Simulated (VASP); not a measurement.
# TiAl4 (a cell with a defect) in VASP: settings compared

TiAl4 (a cell with a defect) is run at these levels: LDA, PBE; tasks: single point.

Everything below comes from runs of VASP 6.6.1. Logs are shortened: lines on timing, memory, paths and dates and some standing lists are left out, and cuts for length are marked.

### 1 The cell of the first run

The cell holds a defect, 15 atoms: a = 5.437 Å, b = 5.437 Å, c = 8.624 Å, α = 90.00°, β = 90.00°, γ = 90.00°.

### 2 Single point, LDA

INCAR

```
ALGO     = Normal         # electronic algorithm
EDIFF    = 1E-6           # SCF threshold, eV
ENCUT    = 400            # plane-wave cutoff, eV
GGA      = CA             # functional
GGA_COMPAT= False        
ISIF     = 2              # what is computed and relaxed
ISMEAR   = 1              # smearing method
LASPH    = True           # aspherical terms in the spheres
LCHARG   = False          # write CHGCAR
LREAL    = False          # projectors in reciprocal space
LWAVE    = False          # write WAVECAR
NBANDS   = 49             # bands
NELM     = 120            # most SCF steps
PREC     = Accurate       # precision mode
SIGMA    = 0.1            # smearing width, eV
```

KPOINTS

```
k-points
0
Gamma
  3 3 2
```

POSCAR

```
TiAl4
1.0
    3.8447514400      3.8447514400      0.0000000000
   -3.8447514400      3.8447514400      0.0000000000
    0.0000000000      0.0000000000      8.6237151200
Ti Al
3 12
Direct
    0.0368625600      0.0077820600     -0.0000910500
    0.7718850300     -0.4759593200      0.4999090300
    0.5244765300      0.5093723800     -0.0000911400
   -0.0879359100      0.0259262200      0.4999089300
    0.0321509700      0.5096059400     -0.0000910700
    0.5360076100      0.0083575800     -0.0000910100
    0.2672659700      0.4569028800      0.4999088600
    0.2832382800      0.2480149400      0.2298609500
    0.2852079000      0.7517834200      0.7517385400
    0.7805219800      0.2665201000      0.7686762300
    0.7850522100      0.7681888700      0.2313353400
    0.2832384800      0.2480148900      0.7699568200
    0.2852078500      0.7517834800      0.2480791500
    0.7805217300      0.2665202200      0.2311417300
    0.7850522600      0.7681889500      0.7684826000
```

Potentials or basis: VASP PAW LDA potentials, release 64 (Ti_sv, Al).

On the command line:

```
$ cat potpaw_LDA.64/Ti_sv/POTCAR potpaw_LDA.64/Al/POTCAR > POTCAR
$ mpirun -np 1 vasp_std > vasp.out
```

OUTCAR:

```text
EDIFF = 1E-6
   ENCUT = 400
   GGA = CA
   ISIF = 2
   ISMEAR = 1
   LASPH = True
   LREAL = False
   NELM = 120
   PREC = Accurate

 ion  position               nearest neighbor table
   1  0.037  0.008  1.000-   5 2.71   6 2.71   6 2.72   8 2.73  12 2.73   5 2.73  15 2.75  11 2.75
                            10 2.81  14 2.81  13 2.89   9 2.89
   2  0.772  0.524  0.500-  15 2.67  11 2.67  10 2.71  14 2.71   7 2.72   7 2.77   4 2.81   4 2.83

   3  0.524  0.509  1.000-   5 2.68   6 2.71   6 2.72   5 2.76  10 2.77  14 2.77  12 2.77   8 2.77
                            15 2.82  11 2.82   9 2.83  13 2.83
   4  0.912  0.026  0.500-  14 2.76  10 2.76  11 2.79  15 2.79   2 2.81   2 2.83   7 3.04   8 3.31
                            12 3.31   9 3.32  13 3.32
   5  0.032  0.510  1.000-   3 2.68   1 2.71   1 2.73  10 2.76  14 2.76   3 2.76  15 2.79  11 2.79
                             8 2.80  12 2.80  13 2.86   9 2.86
   6  0.536  0.008  1.000-   3 2.71   1 2.71   1 2.72   3 2.72   8 2.74  12 2.74  11 2.74  15 2.74
                            14 2.78  10 2.78  13 2.90   9 2.90
   7  0.267  0.457  0.500-   8 2.59  12 2.59   9 2.70  13 2.70   2 2.72   2 2.77   4 3.04
   8  0.283  0.248  0.230-   7 2.59  13 2.70  14 2.71   1 2.73  14 2.74   6 2.74  13 2.74   3 2.77
                             5 2.80   4 3.31
   9  0.285  0.752  0.752-   7 2.70  12 2.70  15 2.72  15 2.72  12 2.74   3 2.83   5 2.86   1 2.89
                             6 2.90   4 3.32
  10  0.781  0.267  0.769-  12 2.71   2 2.71  15 2.71  15 2.73  12 2.74   4 2.76   5 2.76   3 2.77
                             6 2.78   1 2.81
  11  0.785  0.768  0.231-   2 2.67  14 2.71  13 2.72  13 2.72  14 2.73   6 2.74   1 2.75   5 2.79
                             4 2.79   3 2.82
  12  0.283  0.248  0.770-   7 2.59   9 2.70  10 2.71   1 2.73  10 2.74   6 2.74   9 2.74   3 2.77
                             5 2.80   4 3.31
  13  0.285  0.752  0.248-   7 2.70   8 2.70  11 2.72  11 2.72   8 2.74   3 2.83   5 2.86   1 2.89
                             6 2.90   4 3.32
  14  0.781  0.267  0.231-   8 2.71   2 2.71  11 2.71  11 2.73   8 2.74   4 2.76   5 2.76   3 2.77
                             6 2.78   1 2.81
  15  0.785  0.768  0.768-   2 2.67  10 2.71   9 2.72   9 2.72  10 2.73   6 2.74   1 2.75   5 2.79
                             4 2.79   3 2.82

  LATTYP: Found a simple tetragonal cell.
 ALAT       =     5.4372996304
 C/A-ratio  =     1.5860290413

  Lattice vectors:

 A1 = (   3.8447514400,   3.8447514400,   0.0000000000)
 A2 = (  -3.8447514400,   3.8447514400,   0.0000000000)
 A3 = (   0.0000000000,   0.0000000000,   8.6237151200)

Analysis of symmetry for initial positions (statically):
=====================================================================
 Subroutine PRICEL returns:
 Original cell was already a primitive cell.

 Routine SETGRP: Setting up the symmetry group for a
 simple tetragonal supercell.

 Subroutine GETGRP returns: Found  2 space group operations
 (whereof  1 operations were pure point group operations)
 out of a pool of 16 trial point group operations.

The static configuration has the point symmetry C_1 .
 The point group associated with its full space group is C_1h.

Analysis of symmetry for dynamics (positions and initial velocities):
=====================================================================
 Subroutine PRICEL returns:
 Original cell was already a primitive cell.

 Routine SETGRP: Setting up the symmetry group for a
 simple tetragonal supercell.

 Subroutine GETGRP returns: Found  2 space group operations
 (whereof  1 operations were pure point group operations)
 out of a pool of 16 trial point group operations.

The dynamic configuration has the point symmetry C_1 .
 The point group associated with its full space group is C_1h.

 Subroutine INISYM returns: Found  2 space group operations
 (whereof  1 operations are pure point group operations),
 and found     1 'primitive' translations

----------------------------------------------------------------------------------------

                                     Primitive cell

  volume of cell :     254.9535

  direct lattice vectors                    reciprocal lattice vectors
     3.844751440  3.844751440  0.000000000     0.130047419  0.130047419  0.000000000
    -3.844751440  3.844751440  0.000000000    -0.130047419  0.130047419  0.000000000
     0.000000000  0.000000000  8.623715120     0.000000000  0.000000000  0.115959304

  length of vectors
     5.437299630  5.437299630  8.623715120     0.183914823  0.183914823  0.115959304

  position of ions in fractional coordinates (direct lattice)
     0.036862560  0.007782060  0.999908950
     0.771885030  0.524040680  0.499909030
     0.524476530  0.509372380  0.999908860
     0.912064090  0.025926220  0.499908930
     0.032150970  0.509605940  0.999908930
     0.536007610  0.008357580  0.999908990
     0.267265970  0.456902880  0.499908860
     0.283238280  0.248014940  0.229860950
     0.285207900  0.751783420  0.751738540
     0.780521980  0.266520100  0.768676230
     0.785052210  0.768188870  0.231335340
     0.283238480  0.248014890  0.769956820
     0.285207850  0.751783480  0.248079150
     0.780521730  0.266520220  0.231141730
     0.785052260  0.768188950  0.768482600

  ion indices of the primitive-cell ions
   primitive index   ion index
                 1           1
                 2           2
                 3           3
                 4           4
                 5           5
                 6           6
                 7           7
                 8           8
                 9           9
                10          10
                11          11
                12          12
                13          13
                14          14
                15          15

----------------------------------------------------------------------------------------

 KPOINTS: k-points

Automatic generation of k-mesh.
 Grid dimensions read from file:
 generate k-points for:    3    3    2

 Generating k-lattice:

  Cartesian coordinates                     Fractional coordinates (reciprocal lattice)
     0.043349140  0.043349140  0.000000000     0.333333333  0.000000000  0.000000000
    -0.043349140  0.043349140  0.000000000     0.000000000  0.333333333  0.000000000
     0.000000000  0.000000000  0.057979652     0.000000000  0.000000000  0.500000000

  Length of vectors
     0.061304941  0.061304941  0.057979652

  Shift w.r.t. Gamma in fractional coordinates (k-lattice)
     0.000000000  0.000000000  0.000000000

 Subroutine IBZKPT returns following result:
 ===========================================

 Found     10 irreducible k-points:

 Following reciprocal coordinates:
            Coordinates               Weight
  0.000000  0.000000  0.000000      1.000000
  0.333333  0.000000  0.000000      2.000000
  0.000000  0.333333  0.000000      2.000000
  0.333333  0.333333  0.000000      2.000000
 -0.333333  0.333333  0.000000      2.000000
  0.000000  0.000000  0.500000      1.000000
  0.333333  0.000000  0.500000      2.000000
  0.000000  0.333333  0.500000      2.000000
  0.333333  0.333333  0.500000      2.000000
 -0.333333  0.333333  0.500000      2.000000
   k-points           NKPTS =     10   k-points in BZ     NKDIM =     10   number of bands    NBANDS=     49
   number of dos      NEDOS =    301   number of ions     NIONS =     15
   total plane-waves  NPLWV =  72576
   dimension x,y,z NGX =    36 NGY =   36 NGZ =   56
   dimension x,y,z NGXF=    72 NGYF=   72 NGZF=  112
   ions per type =               3  12
   NGX,Y,Z   is equivalent  to a cutoff of  11.01, 11.01, 10.80 a.u.
   NGXF,Y,Z  is equivalent  to a cutoff of  22.01, 22.01, 21.59 a.u.
 SYSTEM =  unknown system
   PREC   = accura    normal or accurate (medium, high low for compatibility)
   ISTART =      0    job   : 0-new  1-cont  2-samecut
   ICHARG =      2    charge: 1-file 2-atom 10-const
   ISPIN  =      1    spin polarized calculation?
   LNONCOLLINEAR =      F non collinear calculations
   LSORBIT =      F    spin-orbit coupling
   LASPH  =      T    aspherical Exc in radial PAW
   ENCUT  =  400.0 eV  29.40 Ry    5.42 a.u.   8.87  8.87 14.06*2*pi/ulx,y,z
   NELM   =    120;   NELMIN=  2; NELMDL= -5     # of ELM steps
   EDIFF  = 0.1E-05   stopping-criterion for ELM
   LREAL  =      F    real-space projection
   EDIFFG = 0.1E-04   stopping-criterion for IOM
   NSW    =      0    number of steps for IOM
   IBRION =     -1    ionic relax: 0-MD 1-quasi-New 2-CG
   NFREE  =      0    steps in history (QN), initial steepest desc. (CG)
   ISIF   =      2    stress and relaxation
   ISYM   =      2    0-nonsym 1-usesym 2-fastsym
   POTIM  = 0.5000    time-step for ionic-motion
   TEBEG  =    0.0;   TEEND  =   0.0 temperature during run
   PSTRESS=    0.0 pullay stress
   NELECT =      72.0000    total number of electrons
   NUPDOWN=      -1.0000    fix difference up-down
   EMIN   =  10.00;   EMAX   =-10.00  energy-range for DOS
   EFERMI =   0.00;   METHOD = LEGACY
   ISMEAR =     1;   SIGMA  =   0.10  broadening in eV -4-tet -1-fermi 0-gaus
   EFERMI_NEDOS =   21; number of points for ismear=-14 and -15
   IALGO  =     38    algorithm
   IMIX   =      4    mixing-type and parameters
     AMIX     =   0.40;   BMIX     =  1.00
     AMIX_MAG =   1.60;   BMIX_MAG =  1.00
  volume/ion in A,a.u.               =      17.00       114.70
  Fermi-wavevector in a.u.,A,eV,Ry     =   1.074069  2.029695 15.695999  1.153623
  Thomas-Fermi vector in A             =   2.209886
   LORBIT       =      0    0 simple, 1 ext, 2 COOP (PROOUT), +10 PAW based schemes
   GGA     = CA    functional components
   LHFCALC =     F    Hartree Fock is set to
   AEXX    =    0.0000 exact exchange contribution
   IVDW    =     0    specifies the selected vdW correction
   LEPSILON=     F    determine dielectric tensor
   LRPA    =     F    only Hartree local field effects (RPA)
 non-spin polarized calculation
 Methfessel and Paxton  Order N= 1 SIGMA  =   0.10
  energy-cutoff  :      400.00
  volume of cell :      254.95
 maximum number of plane-waves:      4654
   NGX = 17   NGY = 17   NGZ = 29

 number of electron      72.0000012 magnetization

 Free energy of the ion-electron system (eV)
  ---------------------------------------------------
  ext. energy  EPLUGINS =         0.00000000
  ---------------------------------------------------
  free energy    TOTEN  =       -76.95423107 eV

  energy without entropy =      -76.95206948  energy(sigma->0) =      -76.95351054

 E-fermi :   7.3534     XC(G=0): -10.4719

 val. band max:        7.3187007528   @ k =   0.0000   0.0000   0.5000
 cond. band min:       7.3667995230   @ k =  -0.3333   0.3333   0.5000
 fundamental gap:      0.0480987702
 Fermi energy:         7.3533832083

 k-point     1 :       0.0000    0.0000    0.0000
  band No.  band energies     occupation
      1     -48.7518      2.00000
      2     -48.5180      2.00000
      3     -48.4756      2.00000
      4     -25.5015      2.00000
      5     -25.4194      2.00000
      6     -25.3691      2.00000
[... 499 lines left out ...]
     47       9.5446      0.00000
     48       9.5838      0.00000
 [bands above 48 left out]

------------------------ aborting loop because EDIFF is reached ----------------------------------------

  FORCE on cell =-STRESS in cart. coord.  units (eV):
  Direction    XX          YY          ZZ          XY          YZ          ZX
  --------------------------------------------------------------------------------------
  -------------------------------------------------------------------------------------
  Total       -0.6091565     -1.3550629     -2.8806480      0.6617477      0.0000000      0.0000000
  in kB       -3.8280584     -8.5154794    -18.1025533      4.1585517      0.0000000      0.0000000
  external PRESSURE =     -10.1486970 kB  Pullay stress =       0.0000000 kB

 VOLUME and BASIS-vectors are now :
 -----------------------------------------------------------------------------
  energy-cutoff  :      400.00
  volume of cell :      254.95
      direct lattice vectors                 reciprocal lattice vectors
     3.844751440  3.844751440  0.000000000     0.130047419  0.130047419  0.000000000
    -3.844751440  3.844751440  0.000000000    -0.130047419  0.130047419  0.000000000
     0.000000000  0.000000000  8.623715120     0.000000000  0.000000000  0.115959304

 POSITION                                       TOTAL-FORCE (eV/Angst)
 -----------------------------------------------------------------------------------
      0.11181      0.17165      8.62293        -0.009189     -0.000495     -0.000000
      0.95290      4.98251      4.31107         0.066429      0.043811     -0.000000
      0.05807      3.97489      8.62293         0.006375     -0.021356     -0.000000
      3.40698      3.60634      4.31107        -0.080432     -0.057904     -0.000000
     -1.83570      2.08292      8.62293         0.005479      0.009103     -0.000000
      2.02868      2.09295      8.62293         0.007647      0.009658     -0.000000
     -0.72911      2.78425      4.31107        -0.023348      0.015865     -0.000000
      0.13542      2.04254      1.98226        -0.022757      0.021269     -0.137022
     -1.79387      3.98697      6.48278         0.029431     -0.023093      0.131754
      1.97621      4.02562      6.62884        -0.028339      0.028792      0.047728
      0.06484      5.97183      1.99497         0.035184     -0.026310     -0.037884
      0.13543      2.04254      6.63989        -0.022757      0.021269      0.137022
     -1.79387      3.98697      2.13936         0.029431     -0.023093     -0.131754
      1.97621      4.02562      1.99330        -0.028339      0.028792     -0.047728
      0.06484      5.97183      6.62718         0.035184     -0.026310      0.037884
 -----------------------------------------------------------------------------------
    total drift:                                0.000181     -0.000823      0.000146

  FREE ENERGIE OF THE ION-ELECTRON SYSTEM (eV)
  ---------------------------------------------------
  free  energy   TOTEN  =       -76.9542310662 eV

  energy  without entropy=      -76.9520694770  energy(sigma->0) =      -76.95351054
```

Wall time 2 min (1 thread of Intel Xeon 8481C, shared host); peak memory 0.24 GiB.

Results:

* Free energy: -76.9542 eV
* Pressure: -1.0 GPa
* Largest force: 0.141 eV/Å
* Band gap on the k mesh: zero (bands 36 and 37 overlap by 0.43 eV)

Forces on the atoms (eV/Å):
```
Ti  -0.009  0.000  0.000
Ti   0.066  0.044  0.000
Ti   0.006 -0.021  0.000
Al  -0.080 -0.058  0.000
Al   0.005  0.009  0.000
Al   0.008  0.010  0.000
Al  -0.023  0.016  0.000
Al  -0.023  0.021 -0.137
Al   0.029 -0.023  0.132
Al  -0.028  0.029  0.048
Al   0.035 -0.026 -0.038
Al  -0.023  0.021  0.137
Al   0.029 -0.023 -0.132
Al  -0.028  0.029 -0.048
Al   0.035 -0.026  0.038
```

Stress tensor (GPa, compression positive):
```
-0.38  0.42  0.00
 0.42 -0.85  0.00
 0.00  0.00 -1.81
```

Caveat: the k points lie up to 0.39 Å⁻¹ apart.

### 3 Single point, PBE

INCAR

```
SYSTEM = TiAl4
PREC = Accurate ; ENCUT = 400
EDIFF = 1E-6 ; ISMEAR = 1
SIGMA = 0.1 ; LREAL = .FALSE.
LASPH = .TRUE. ; NELM = 120
ALGO = Normal ; ISIF = 2
LWAVE = .FALSE. ; LCHARG = .FALSE.
GGA = PE ; NBANDS = 49
GGA_COMPAT = .FALSE.
```

KPOINTS

```
Automatic mesh
0
G
  3 3 2
  0 0 0
```

POSCAR

```
TiAl4
1.0
    3.8447514400      3.8447514400      0.0000000000
   -3.8447514400      3.8447514400      0.0000000000
    0.0000000000      0.0000000000      8.6237151200
Ti Al
3 12
Direct
    0.0368624610      0.0077820375     -0.0000910281
    0.7718850090     -0.4759592469      0.4999090230
    0.5244765576      0.5093723302     -0.0000911440
   -0.0879359837      0.0259262534      0.4999089070
    0.0321509731      0.5096060254     -0.0000910281
    0.5360076021      0.0083576274     -0.0000910281
    0.2672659120      0.4569028785      0.4999089070
    0.2832383359      0.2480149926      0.2298609094
    0.2852079041      0.7517834495      0.7517385384
    0.7805219783      0.2665202201      0.7686762501
    0.7850521801      0.7681889314      0.2313353320
    0.2832384660      0.2480148626      0.7699567886
    0.2852079041      0.7517834495      0.2480791596
    0.7805217182      0.2665202201      0.2311416799
    0.7850521801      0.7681889314      0.7684825980
```

Potentials or basis: VASP PAW PBE potentials, release 64 (Ti_sv, Al).

On the command line:

```
$ cat potpaw_PBE.64/Ti_sv/POTCAR potpaw_PBE.64/Al/POTCAR > POTCAR
$ mpirun -np 1 vasp_std > vasp.out
```

Run time: 3.6 min. Hardware: 1 thread of Intel Xeon 8481C, shared host; peak memory 0.28 GiB.

Results (log left out):

- Free energy: -69.2956 eV
- Pressure: 3.6 GPa
- Largest force: 0.004 eV/Å
- Band gap on the k mesh: zero (bands 36 and 37 overlap by 0.42 eV)

Forces in eV/Å, atoms in the order of the input:
```
Ti   0.001  0.000  0.000
Ti  -0.002 -0.002  0.000
Ti   0.000  0.001  0.000
Al   0.002  0.002  0.000
Al   0.000  0.000  0.000
Al   0.001  0.001  0.000
Al   0.000 -0.001  0.000
Al   0.000 -0.001  0.004
Al  -0.001  0.000 -0.004
Al   0.002 -0.001 -0.001
Al  -0.001  0.002  0.002
Al   0.000 -0.001 -0.004
Al  -0.001  0.000  0.004
Al   0.002 -0.001  0.001
Al  -0.001  0.002 -0.002
```

Stress tensor (GPa, compression positive):
```
4.14 0.31 0.00
0.31 3.72 0.00
0.00 0.00 2.83
```

Levels at points of the mesh, in eV from the Fermi level:
```tsv
k point	band 32	band 33	band 34	band 35	band 36	band 37	band 38	band 39	band 40	band 41
(0.00, 0.00, 0.00)	-1.14	-1.12	-0.95	-0.86	-0.23	0.20	0.34	0.45	0.64	0.98
(0.00, 0.00, 0.50)	-1.10	-0.98	-0.86	-0.37	-0.36	-0.03	0.08	0.31	0.64	0.67
```

Caveat: the k points lie up to 0.39 Å⁻¹ apart.

The gap in the log of VASP goes by the Fermi energy; the results here count the filled bands.